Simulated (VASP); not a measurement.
# Al in VASP: single point with PBE

Aim: the single point of Al with PBE.

Program: VASP 6.6.1. These are calculated values, not measurements. Logs are shortened: lines on timing, memory, paths and dates and some standing lists are left out, and cuts for length are marked.

## 1. The cell of the first run

The cell holds a slab with vacuum, 6 atoms: a = 4.019 Å, b = 4.019 Å, c = 23.397 Å, α = 90.00°, β = 90.00°, γ = 90.00°.

## 2. Single point, PBE

The input, INCAR:

```
PREC = Accurate
ENCUT = 400
EDIFF = 1E-6
ISMEAR = 1
SIGMA = 0.1
LREAL = False
LASPH = True
NELM = 120
ALGO = Normal
ISIF = 2
LWAVE = False
LCHARG = True
LDIPOL = True
IDIPOL = 3
DIPOL = 0.5 0.5 0.659
GGA = PE
LELF = True
LVHAR = True
LVACPOTAV = True
NBANDS = 18
GGA_COMPAT = False
NELMDL = -8
```

The input, KPOINTS:

```
Automatic mesh
0
Gamma
  8 8 1
```

The input, POSCAR:

```
Al
1.0
    4.0194532085      0.0000000000      0.0000000000
    0.0000000000      4.0194532085      0.0000000000
    0.0000000000      0.0000000000     23.3967469394
Al
6
Direct
    0.5000000000      0.5000000000      0.5664272717
    0.0000000000      0.0000000000      0.5778599840
    0.0000000000      0.5000000000      0.6592633505
    0.5000000000      0.0000000000      0.6592633505
    0.5000000000      0.5000000000      0.7453790121
    0.0000000000      0.0000000000      0.7454191741
```

Potentials or basis: VASP PAW PBE potentials, release 64 (Al).

Started as:

```bash
> cat potpaw_PBE.64/Al/POTCAR > POTCAR
> mpirun -np 1 vasp_std > vasp.out
```

OUTCAR:

```text
PREC = Accurate
   ENCUT = 400
   EDIFF = 1E-6
   ISMEAR = 1
   LREAL = False
   LASPH = True
   NELM = 120
   ISIF = 2
   GGA = PE
   NELMDL = -8

 ion  position               nearest neighbor table
   1  0.500  0.500  0.566-   2 2.85   2 2.85   2 2.85   2 2.85   4 2.96   4 2.96   3 2.96   3 2.96

   2  0.000  0.000  0.578-   3 2.77   4 2.77   3 2.77   4 2.77   1 2.85   1 2.85   1 2.85   1 2.85

   3  0.000  0.500  0.659-   2 2.77   2 2.77   4 2.84   4 2.84   4 2.84   4 2.84   5 2.85   5 2.85
                             6 2.85   6 2.85   1 2.96   1 2.96
   4  0.500  0.000  0.659-   2 2.77   2 2.77   3 2.84   3 2.84   3 2.84   3 2.84   5 2.85   5 2.85
                             6 2.85   6 2.85   1 2.96   1 2.96
   5  0.500  0.500  0.745-   6 2.84   6 2.84   6 2.84   6 2.84   4 2.85   3 2.85   3 2.85   4 2.85

   6  0.000  0.000  0.745-   5 2.84   5 2.84   5 2.84   5 2.84   4 2.85   4 2.85   3 2.85   3 2.85

  LATTYP: Found a simple tetragonal cell.
 ALAT       =     4.0194532085
 C/A-ratio  =     5.8208780463

  Lattice vectors:

 A1 = (   4.0194532085,   0.0000000000,   0.0000000000)
 A2 = (   0.0000000000,   4.0194532085,   0.0000000000)
 A3 = (   0.0000000000,   0.0000000000,  23.3967469394)

Analysis of symmetry for initial positions (statically):
=====================================================================
 Subroutine PRICEL returns:
 Original cell was already a primitive cell.

 Routine SETGRP: Setting up the symmetry group for a
 simple tetragonal supercell.

 Subroutine GETGRP returns: Found  8 space group operations
 (whereof  8 operations were pure point group operations)
 out of a pool of 16 trial point group operations.

The static configuration has the point symmetry C_4v.

Analysis of symmetry for dynamics (positions and initial velocities):
=====================================================================
 Subroutine PRICEL returns:
 Original cell was already a primitive cell.

 Routine SETGRP: Setting up the symmetry group for a
 simple tetragonal supercell.

 Subroutine GETGRP returns: Found  8 space group operations
 (whereof  8 operations were pure point group operations)
 out of a pool of 16 trial point group operations.

The dynamic configuration has the point symmetry C_4v.

 Subroutine INISYM returns: Found  8 space group operations
 (whereof  8 operations are pure point group operations),
 and found     1 'primitive' translations

----------------------------------------------------------------------------------------

                                     Primitive cell

  volume of cell :     377.9979

  direct lattice vectors                    reciprocal lattice vectors
     4.019453208  0.000000000  0.000000000     0.248790059  0.000000000  0.000000000
     0.000000000  4.019453208  0.000000000     0.000000000  0.248790059  0.000000000
     0.000000000  0.000000000 23.396746939     0.000000000  0.000000000  0.042740985

  length of vectors
     4.019453208  4.019453208 23.396746939     0.248790059  0.248790059  0.042740985

  position of ions in fractional coordinates (direct lattice)
     0.500000000  0.500000000  0.566427272
     0.000000000  0.000000000  0.577859984
     0.000000000  0.500000000  0.659263350
     0.500000000  0.000000000  0.659263350
     0.500000000  0.500000000  0.745379012
     0.000000000  0.000000000  0.745419174

  ion indices of the primitive-cell ions
   primitive index   ion index
                 1           1
                 2           2
                 3           3
                 4           4
                 5           5
                 6           6

----------------------------------------------------------------------------------------

 KPOINTS: Automatic mesh

Automatic generation of k-mesh.
 Grid dimensions read from file:
 generate k-points for:    8    8    1

 Generating k-lattice:

  Cartesian coordinates                     Fractional coordinates (reciprocal lattice)
     0.031098757  0.000000000  0.000000000     0.125000000  0.000000000  0.000000000
     0.000000000  0.031098757  0.000000000     0.000000000  0.125000000  0.000000000
     0.000000000  0.000000000  0.042740985     0.000000000  0.000000000  1.000000000

  Length of vectors
     0.031098757  0.031098757  0.042740985

  Shift w.r.t. Gamma in fractional coordinates (k-lattice)
     0.000000000  0.000000000  0.000000000

 Subroutine IBZKPT returns following result:
 ===========================================

 Found     15 irreducible k-points:

 Following reciprocal coordinates:
            Coordinates               Weight
  0.000000  0.000000  0.000000      1.000000
  0.125000  0.000000  0.000000      4.000000
  0.250000  0.000000  0.000000      4.000000
  0.375000  0.000000  0.000000      4.000000
  0.500000  0.000000  0.000000      2.000000
  0.125000  0.125000  0.000000      4.000000
  0.250000  0.125000  0.000000      8.000000
  0.375000  0.125000  0.000000      8.000000
  0.500000  0.125000  0.000000      4.000000
  0.250000  0.250000  0.000000      4.000000
  0.375000  0.250000  0.000000      8.000000
  0.500000  0.250000  0.000000      4.000000
  0.375000  0.375000  0.000000      4.000000
  0.500000  0.375000  0.000000      4.000000
  0.500000  0.500000  0.000000      1.000000
   k-points           NKPTS =     15   k-points in BZ     NKDIM =     15   number of bands    NBANDS=     18
   number of dos      NEDOS =    301   number of ions     NIONS =      6
   total plane-waves  NPLWV = 125440
   dimension x,y,z NGX =    28 NGY =   28 NGZ =  160
   dimension x,y,z NGXF=    56 NGYF=   56 NGZF=  320
   ions per type =               6
   NGX,Y,Z   is equivalent  to a cutoff of  11.58, 11.58, 11.37 a.u.
   NGXF,Y,Z  is equivalent  to a cutoff of  23.16, 23.16, 22.74 a.u.
 SYSTEM =  unknown system
   PREC   = accura    normal or accurate (medium, high low for compatibility)
   ISTART =      0    job   : 0-new  1-cont  2-samecut
   ICHARG =      2    charge: 1-file 2-atom 10-const
   ISPIN  =      1    spin polarized calculation?
   LNONCOLLINEAR =      F non collinear calculations
   LSORBIT =      F    spin-orbit coupling
   LASPH  =      T    aspherical Exc in radial PAW
   ENCUT  =  400.0 eV  29.40 Ry    5.42 a.u.   6.55  6.55 38.15*2*pi/ulx,y,z
   NELM   =    120;   NELMIN=  2; NELMDL= -8     # of ELM steps
   EDIFF  = 0.1E-05   stopping-criterion for ELM
   LREAL  =      F    real-space projection
   EDIFFG = 0.1E-04   stopping-criterion for IOM
   NSW    =      0    number of steps for IOM
   IBRION =     -1    ionic relax: 0-MD 1-quasi-New 2-CG
   NFREE  =      0    steps in history (QN), initial steepest desc. (CG)
   ISIF   =      2    stress and relaxation
   ISYM   =      2    0-nonsym 1-usesym 2-fastsym
   POTIM  = 0.5000    time-step for ionic-motion
   TEBEG  =    0.0;   TEEND  =   0.0 temperature during run
   PSTRESS=    0.0 pullay stress
   NELECT =      18.0000    total number of electrons
   NUPDOWN=      -1.0000    fix difference up-down
   EMIN   =  10.00;   EMAX   =-10.00  energy-range for DOS
   EFERMI =   0.00;   METHOD = LEGACY
   ISMEAR =     1;   SIGMA  =   0.10  broadening in eV -4-tet -1-fermi 0-gaus
   EFERMI_NEDOS =   21; number of points for ismear=-14 and -15
   IALGO  =     38    algorithm
   IMIX   =      4    mixing-type and parameters
     AMIX     =   0.40;   BMIX     =  1.00
     AMIX_MAG =   1.60;   BMIX_MAG =  1.00
  volume/ion in A,a.u.               =      63.00       425.14
  Fermi-wavevector in a.u.,A,eV,Ry     =   0.593384  1.121333  4.790674  0.352105
  Thomas-Fermi vector in A             =   1.642562
   LORBIT       =      0    0 simple, 1 ext, 2 COOP (PROOUT), +10 PAW based schemes
   GGA     = PE    functional components
   LHFCALC =     F    Hartree Fock is set to
   AEXX    =    0.0000 exact exchange contribution
   IVDW    =     0    specifies the selected vdW correction
   LEPSILON=     F    determine dielectric tensor
   LRPA    =     F    only Hartree local field effects (RPA)
 non-spin polarized calculation
 Methfessel and Paxton  Order N= 1 SIGMA  =   0.10
  energy-cutoff  :      400.00
  volume of cell :      378.00
 maximum number of plane-waves:      6919
 NGX is ok and might be reduce to    28

 dipolmoment           0.000000      0.000000     -0.014068 electrons x Angstroem

 number of electron      18.0000000 magnetization

 dipolmoment           0.000000      0.000000      0.002228 electrons x Angstroem

 Free energy of the ion-electron system (eV)
  ---------------------------------------------------
  ext. energy  EPLUGINS =         0.00000000
  ---------------------------------------------------
  free energy    TOTEN  =       -20.52142072 eV

  energy without entropy =      -20.52278690  energy(sigma->0) =      -20.52187612

 E-fermi :  -1.0129     XC(G=0):  -3.5338

 val. band max:       -1.0178041477   @ k =   0.5000   0.5000   0.0000
 cond. band min:      -0.9752161690   @ k =   0.1250   0.0000   0.0000
 fundamental gap:      0.0425879787
 Fermi energy:        -1.0128914965

 k-point     1 :       0.0000    0.0000    0.0000
  band No.  band energies     occupation
      1     -11.3823      2.00000
      2      -9.1659      2.00000
      3      -5.8678      2.00000
      4      -3.1640      2.00000
      5      -3.1640      2.00000
      6      -2.8921      2.00000
[... 10 lines left out ...]
     17       2.8322      0.00000
     18       3.1822      0.00000

 k-point     2 :       0.1250    0.0000    0.0000
  band No.  band energies     occupation
      1     -11.2399      2.00000
      2      -9.0250      2.00000
      3      -5.7301      2.00000
      4      -4.6098      2.00000
      5      -3.0334      2.00000
      6      -2.7576      2.00000
[... 10 lines left out ...]
     17       3.2762      0.00000
     18       3.3090      0.00000

 k-point     3 :       0.2500    0.0000    0.0000
  band No.  band energies     occupation
      1     -10.8137      2.00000
      2      -8.6034      2.00000
      3      -6.3529      2.00000
      4      -5.3061      2.00000
      5      -4.1899      2.00000
      6      -2.6415      2.00000
[... 10 lines left out ...]
     17       3.1556      0.00000
     18       3.2780      0.00000

 k-point     4 :       0.3750    0.0000    0.0000
  band No.  band energies     occupation
      1     -10.1069      2.00000
      2      -7.9179      2.00000
      3      -7.8480      2.00000
      4      -5.6900      2.00000
      5      -4.6096      2.00000
      6      -2.4363      2.00000
[... 10 lines left out ...]
     17       3.1837      0.00000
     18       3.8000      0.00000

 k-point     5 :       0.5000    0.0000    0.0000
  band No.  band energies     occupation
      1      -9.1891      2.00000
      2      -9.0512      2.00000
      3      -6.9298      2.00000
      4      -6.9277      2.00000
      5      -3.6638      2.00000
      6      -3.6384      2.00000
[... 10 lines left out ...]
     17       3.0012      0.00000
     18       3.3670      0.00000

 k-point     6 :       0.1250    0.1250    0.0000
  band No.  band energies     occupation
      1     -11.0977      2.00000
      2      -8.8843      2.00000
      3      -5.5928      2.00000
      4      -4.5340      2.00000
      5      -4.4103      2.00000
      6      -2.6264      2.00000
[... 118 lines left out ...]
 k-point    12 :       0.5000    0.2500    0.0000
  band No.  band energies     occupation
      1      -8.6304      2.00000
      2      -8.4917      2.00000
      3      -6.3768      2.00000
      4      -6.3756      2.00000
      5      -4.2358      2.00000
      6      -4.0970      2.00000
[... 10 lines left out ...]
     17       4.1696      0.00000
     18       4.2420      0.00000

 k-point    13 :       0.3750    0.3750    0.0000
  band No.  band energies     occupation
      1      -8.8436      2.00000
      2      -6.7143      2.00000
      3      -6.6276      2.00000
      4      -6.5454      2.00000
      5      -4.5322      2.00000
      6      -4.4120      2.00000
[... 10 lines left out ...]
     17       3.9522      0.00000
     18       5.2131      0.00000

 k-point    14 :       0.5000    0.3750    0.0000
  band No.  band energies     occupation
      1      -7.9374      2.00000
      2      -7.7951      2.00000
      3      -5.7338      2.00000
      4      -5.6947      2.00000
      5      -5.6699      2.00000
      6      -5.5827      2.00000
[... 10 lines left out ...]
     17       4.2690      0.00000
     18       4.5900      0.00000

 k-point    15 :       0.5000    0.5000    0.0000
  band No.  band energies     occupation
      1      -7.0974      2.00000
      2      -6.8302      2.00000
      3      -6.8209      2.00000
      4      -6.8209      2.00000
      5      -4.7962      2.00000
      6      -4.7916      2.00000
[... 10 lines left out ...]
     17       4.8068      0.00000
     18       5.3062      0.00000

------------------------ aborting loop because EDIFF is reached ----------------------------------------

  FORCE on cell =-STRESS in cart. coord.  units (eV):
  Direction    XX          YY          ZZ          XY          YZ          ZX
  --------------------------------------------------------------------------------------
  -------------------------------------------------------------------------------------
  Total       -1.9615748     -1.9615748     -0.4212719      0.0000000      0.0000000     -0.0000000
  in kB       -8.3143065     -8.3143065     -1.7855979      0.0000000      0.0000000     -0.0000000
  external PRESSURE =      -6.1380703 kB  Pullay stress =       0.0000000 kB

 VOLUME and BASIS-vectors are now :
 -----------------------------------------------------------------------------
  energy-cutoff  :      400.00
  volume of cell :      378.00
      direct lattice vectors                 reciprocal lattice vectors
     4.019453208  0.000000000  0.000000000     0.248790059  0.000000000  0.000000000
     0.000000000  4.019453208  0.000000000     0.000000000  0.248790059  0.000000000
     0.000000000  0.000000000 23.396746939     0.000000000  0.000000000  0.042740985

 POSITION                                       TOTAL-FORCE (eV/Angst)
 -----------------------------------------------------------------------------------
      2.00973      2.00973     13.25256         0.000000     -0.000000      0.402550
      0.00000      0.00000     13.52004         0.000000      0.000000     -0.318844
      0.00000      2.00973     15.42462         0.000000      0.000000     -0.007090
      2.00973      0.00000     15.42462         0.000000      0.000000     -0.007090
      2.00973      2.00973     17.43944         0.000000      0.000000     -0.039967
      0.00000      0.00000     17.44038        -0.000000      0.000000     -0.029559
 -----------------------------------------------------------------------------------
    total drift:                               -0.000000     -0.000000     -0.000001

  FREE ENERGIE OF THE ION-ELECTRON SYSTEM (eV)
  ---------------------------------------------------
  free  energy   TOTEN  =       -20.5214207235 eV

  energy  without entropy=      -20.5227869047  energy(sigma->0) =      -20.52187612

 vacuum level on the upper side and lower side of the slab         3.286         3.261
```

It took 3.8 min on 1 thread of Intel Xeon 8481C, shared host; peak memory 0.34 GiB.

Results:

```yaml
Free_energy: -20.5214 eV
Largest_force: 0.403 eV/Å
Band_gap_on_the_k_mesh: zero (bands 9 and 10 overlap by 2.40 eV)
```

Forces in eV/Å, atoms in the order of the input:
```
Al   0.000  0.000  0.403
Al   0.000  0.000 -0.319
Al   0.000  0.000 -0.007
Al   0.000  0.000 -0.007
Al   0.000  0.000 -0.040
Al   0.000  0.000 -0.030
```

The gap in the log of VASP goes by the Fermi energy; the results here count the filled bands.